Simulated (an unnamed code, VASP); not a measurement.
**One calculation of B2C, two programs**

Contents of INCAR:

```
PREC = Accurate
ENCUT = 520
EDIFF = 1E-6
ISMEAR = 0
SIGMA = 0.2
LREAL = F
LASPH = T
NELM = 100
ALGO = Normal
ISIF = 2
LWAVE = F
LCHARG = F
GGA = PE
NBANDS = 32
```

File KPOINTS:

```
regular mesh
0
Gamma
  8 4 4
```

The input POSCAR:

```
B2C
1.0
   -2.7563146324      0.0002999281     -0.0033852795
   -0.0003388156     -5.5465373597     -0.0005886860
    1.0317012686      1.7717725339      5.9846268640
B C
8 4
Direct
    0.0898020188      0.2061769933      0.8692416404
    0.0731413241      0.7074848268      0.8587811361
    0.5483458056      0.3025841179      0.6497429910
    0.5456590747      0.9400498862      0.6175067841
    0.9268586759      0.2925151732      0.1412188639
    0.9101979812      0.7938230067      0.1307583596
    0.4543409253      0.0599501138      0.3824932159
    0.4516541944      0.6974158821      0.3502570090
    0.0988560439      0.9169824419      0.7458920069
    0.0867099648      0.4225325752      0.7441678359
    0.9011439561      0.0830175581      0.2541079931
    0.9132900352      0.5774674248      0.2558321641
```

Input for the unnamed code:

```yaml
crystal:
  lattice:
    - [-2.7563146324, 0.0002999281, -0.0033852795]
    - [-0.0003388156, -5.5465373597, -0.000588686]
    - [1.0317012686, 1.7717725339, 5.984626864]
  atoms:
    - { symbol: B, position: [0.0898020188, 0.2061769933, 0.8692416404] }
    - { symbol: B, position: [0.0731413241, 0.7074848268, 0.8587811361] }
    - { symbol: B, position: [0.5483458056, 0.3025841179, 0.649742991] }
    - { symbol: B, position: [0.5456590747, 0.9400498862, 0.6175067841] }
    - { symbol: B, position: [0.9268586759, 0.2925151732, 0.1412188639] }
    - { symbol: B, position: [0.9101979812, 0.7938230067, 0.1307583596] }
    - { symbol: B, position: [0.4543409253, 0.0599501138, 0.3824932159] }
    - { symbol: B, position: [0.4516541944, 0.6974158821, 0.350257009] }
    - { symbol: C, position: [0.0988560439, 0.9169824419, 0.7458920069] }
    - { symbol: C, position: [0.0867099648, 0.4225325752, 0.7441678359] }
    - { symbol: C, position: [0.9011439561, 0.0830175581, 0.2541079931] }
    - { symbol: C, position: [0.9132900352, 0.5774674248, 0.2558321641] }
basis:
  ecutwfc: 420
kpoints:
  mp_grid: { grid: [8, 4, 4] }
hamiltonian:
  xc: pbe
scf:
  occupations: { method: gaussian, width: 0.2 }
  lower_state_search: "off"
output:
  forces: true
  stress: true
  eigenvalues: true
```

Alike in both runs: task single point; functional PBE; k mesh 8 × 4 × 4; occupations gaussian, width 0.2 eV; no spin polarisation.

|  | VASP | unnamed code |
| --- | --- | --- |
| version | VASP 6.6.1 | unnamed code |
| potentials or method | VASP PAW PBE potentials, release 64 (B, C) | scalar-relativistic, plane waves, PAW |
| plane-wave cutoff (eV) | 520 | 420 |
| valence electrons in the cell | 40 | 40 |

VASP gave:

| Quantity | Value |
| --- | --- |
| gap on the k mesh at the Fermi level (eV) | none |
| pressure (GPa) | 0.2 |
| traceless stress, the component that is largest in VASP (GPa) | -0.20 |
| rms of the force components (eV/Å) | 0.019 |

Problem. Estimate the unnamed code's values.

Solution. gap on the k mesh at the Fermi level (eV): none; pressure (GPa): 0.0; traceless stress, the component that is largest in VASP (GPa): -0.23; rms of the force components (eV/Å): 0.017.

Atom by atom the forces differ by 0.007 eV/Å (rms over components). A gap of «none» marks a metal or a gap that the smearing closes.

Cost of the runs:

|  | unnamed code | VASP |
| --- | --- | --- |
| wall time | 10 s | not given |
| run on | 1 thread | 1 core |
| processor | Intel Xeon at 2.7 GHz | AMD EPYC 7R43 (Zen 3) |
| launch command | `dft run input.yaml --threads 1 --pin off --max-ram 2560MiB --backend cpu --events-out ev --progress --plain --runs-dir out` | `mpirun -np 1 vasp_std > vasp.out` |

Each time is that of a single run on a host shared with other jobs, which can slow it. A time includes anything else that the run computed. The unnamed code was a development build. These times show the scale of the cost.
